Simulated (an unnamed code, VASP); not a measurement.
# Si2Mo in VASP and in the unnamed code

Contents of INCAR:

```
SYSTEM = Si2Mo
PREC = Accurate
ENCUT = 520
EDIFF = 1E-6
ISMEAR = 0
SIGMA = 0.15
LREAL = .FALSE.
LASPH = .TRUE.
NELM = 100
ALGO = Normal
ISIF = 2
LWAVE = .FALSE.
LCHARG = .TRUE.
GGA = PS
LELF = .TRUE.
LVHAR = .TRUE.
NBANDS = 18
```

The input KPOINTS:

```
regular mesh
0
G
  20 20 20
  0 0 0
```

Contents of POSCAR:

```
Si2Mo
1.0
   -1.6349109575      1.6349109575      3.7151574000
    1.6349109575     -1.6349109575      3.7151574000
    1.6349109575      1.6349109575     -3.7151574000
Si Mo
2 1
Direct
    0.3350596655      0.3350596655      0.0000000000
    0.6649403345      0.6649403345      0.0000000000
    0.0000000000      0.0000000000      0.0000000000
```

Input for the unnamed code:

```yaml
crystal:
  lattice:
    - [-1.6349109575, 1.6349109575, 3.7151574]
    - [1.6349109575, -1.6349109575, 3.7151574]
    - [1.6349109575, 1.6349109575, -3.7151574]
  atoms:
    - { symbol: Si, position: [0.3350596655, 0.3350596655, 0.0] }
    - { symbol: Si, position: [0.6649403345, 0.6649403345, 0.0] }
    - { symbol: Mo, position: [0.0, 0.0, 0.0] }
basis:
  ecutwfc: 420
kpoints:
  mp_grid: { grid: [20, 20, 20] }
hamiltonian:
  xc: pbesol
scf:
  occupations: { method: gaussian, width: 0.15 }
output:
  forces: true
  stress: true
  eigenvalues: true
```

Change from the starting cell: strain +0.025 along x and y, -0.050 along z, atoms carried along.

Alike in both runs: task single point; functional PBEsol; k mesh 20 × 20 × 20; occupations gaussian, width 0.15 eV; no spin polarisation.

```csv
,VASP,unnamed code
version,VASP 6.6.1,unnamed code
potentials or method,"VASP PAW PBE potentials, release 64 (Si, Mo_sv)","scalar-relativistic, plane waves, PAW"
plane-wave cutoff (eV),520,420
valence electrons in the cell,22,22
```

```tsv
	VASP	unnamed code	unnamed code less VASP
gap on the k mesh at the Fermi level (eV)	none	none	-
pressure (GPa)	3.7	3.4	-0.39
traceless stress, the component that is largest in VASP (GPa)	22.73	22.67	-0.054
rms of the force components (eV/Å)	0.021	0.021	+0.0002
```

VASP's potentials were made for PBE, not for PBEsol. Atom by atom the forces differ by 0.000 eV/Å (rms over components). A gap of «none» marks a metal or a gap that the smearing closes. The functional is the same, so the differences come from potentials, cutoffs and numerics.

How long it took:

- unnamed code: 8.9 s of wall time on 2 threads of an Arm Neoverse V2, started by `dft run input.yaml --threads 2 --pin off --max-ram 5120MiB --backend cpu --events-out ev --progress --plain --runs-dir out`.

Each run was timed once on a host shared with other jobs, which can slow it. A run may also have computed things that aren't shown. The unnamed code was a development build.
